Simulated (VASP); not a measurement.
Write the native input for VASP 6.6.1 that does the following.

- Task: single point
- Functional: PBEsol
- Potentials or basis: VASP PAW PBE potentials, release 64 (Mg, F)
- Cutoff: 520 eV
- k mesh: 2 × 2 × 2, shifted
- Occupations: gaussian, width 0.1 eV
- Spin: no spin polarisation
- Dipole correction: no
- Further INCAR settings: LREAL = Auto; ALGO = Normal; EDIFF = 1e-06; NBANDS = 63; ISYM = 0

The structure of MgF2 lies in POSCAR:

```
MgF2
1.0
    0.0000000000     -4.6213000000      3.0159000000
   -4.6213000000      0.0000000000      3.0159000000
   -4.6213000000     -4.6213000000     -3.0159000000
Mg F
6 12
Direct
    0.3333333333      0.3333333333      0.6666666667
    0.6666666667      0.6666666667      0.3333333333
    0.0000000000      0.0000000000      0.0000000000
    0.3333333333      0.3333333333      0.1666666667
    0.6666666667      0.6666666667      0.8333333333
    1.0000000000      1.0000000000      0.5000000000
    0.2324000000      0.2324000000      0.4648000000
    0.5657333333      0.5657333333      0.1314666667
    0.8990666667      0.8990666667      0.7981333333
    0.0305333333      0.6361333333      0.1666666667
    0.3638666667      0.9694666667      0.8333333333
    0.6972000000      0.3028000000      0.5000000000
    0.1009333333      0.1009333333      0.2018666667
    0.4342666667      0.4342666667      0.8685333333
    0.7676000000      0.7676000000      0.5352000000
    0.6361333333      0.0305333333      0.1666666667
    0.9694666667      0.3638666667      0.8333333333
    0.3028000000      0.6972000000      0.5000000000
```

The input as run:

INCAR

```
SYSTEM = MgF2
ALGO = Normal
EDIFF = 1E-6
ENCUT = 520
GGA = PS
ISIF = 2
ISMEAR = 0
ISYM = 0
LASPH = .True.
LCHARG = .True.
LELF = .True.
LREAL = Auto
LVHAR = .True.
LWAVE = .False.
NBANDS = 63
NELM = 100
PREC = Accurate
SIGMA = 0.1
```

KPOINTS

```
Automatic mesh
0
Gamma
  2 2 2
  0.5 0.5 0.5
```

Potentials or basis: VASP PAW PBE potentials, release 64 (Mg, F).

Command:

```sh
$ cat potpaw_PBE.64/Mg/POTCAR potpaw_PBE.64/F/POTCAR > POTCAR
$ mpirun -np 1 vasp_std > vasp.out
```

Results of the run:

```json
{
 "Pressure": "1.7 GPa",
 "Largest force": "0.016 eV/Å",
 "Band gap on the k mesh": "8.05 eV"
}
```

Caveat: the k points lie up to 0.61 Å⁻¹ apart; the PAW data sets were made with another functional, which shifts forces and pressure a little.

Wall time 76 s on 1 thread of Intel(R) Xeon(R) Platinum 8259CL CPU @ 2.50GHz (Skylake/Cascade Lake), with other jobs on the host, peak memory 0.29 GiB.
